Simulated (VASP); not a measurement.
Runs of VASP 6.6.1 on BiIr (rocksalt type). The structure is cubic, space group Fm-3m (No. 225). The conventional cell has a = 5.625 Å, b = 5.625 Å, c = 5.625 Å, α = 90.00°, β = 90.00°, γ = 90.00°. Ir (site symmetry m-3m) has 6 Bi at 2.81 Å within 3.7 Å. Bi (site symmetry m-3m) has 6 Ir at 2.81 Å within 3.7 Å. 

| task | k mesh | cutoff (eV) | gap on the mesh (eV) | pressure (GPa) |
| --- | --- | --- | --- | --- |
| single point | 17 × 17 × 17 | 500 | none | (b) |
| single point | 4 × 4 × 4 | 500 | none | -1.3 |
| electric field gradients | 6 × 6 × 6 | 400 | none | 0.3 |
| electric field gradients | 17 × 17 × 17 | 400 | none | 0.2 |
| electric field gradients | 9 × 9 × 9 | 400 | none | (a) |

Alike in all rows: level PBE; potentials or basis VASP PAW PBE potentials, release 64 (Ir, Bi_d); no spin polarisation; cell as given; smearing fermi-dirac 0.08 eV.

**Question.** Estimate the missing entries.

**Answer.** (a) 0.0; (b) 0.1.

Caveats: some runs use coarse meshes; spin-orbit coupling is left out, which moves the levels of the heavy elements.

A k mesh can miss the band edges, and the runs leave out spin-orbit coupling on Bi, Ir.

A gap of «none» marks levels without a gap at the run's occupations.

Run times: 5 timed runs behind this (inputs of 2 atoms) took 5.6 s to 2.1 min of wall time each (median 23 s), on one MPI rank of Intel Xeon (Emerald Rapids) or Intel Xeon 8481C. Launch command: `mpirun -np 1 vasp_std > vasp.out`. The hosts were shared with other jobs, which can slow a run.
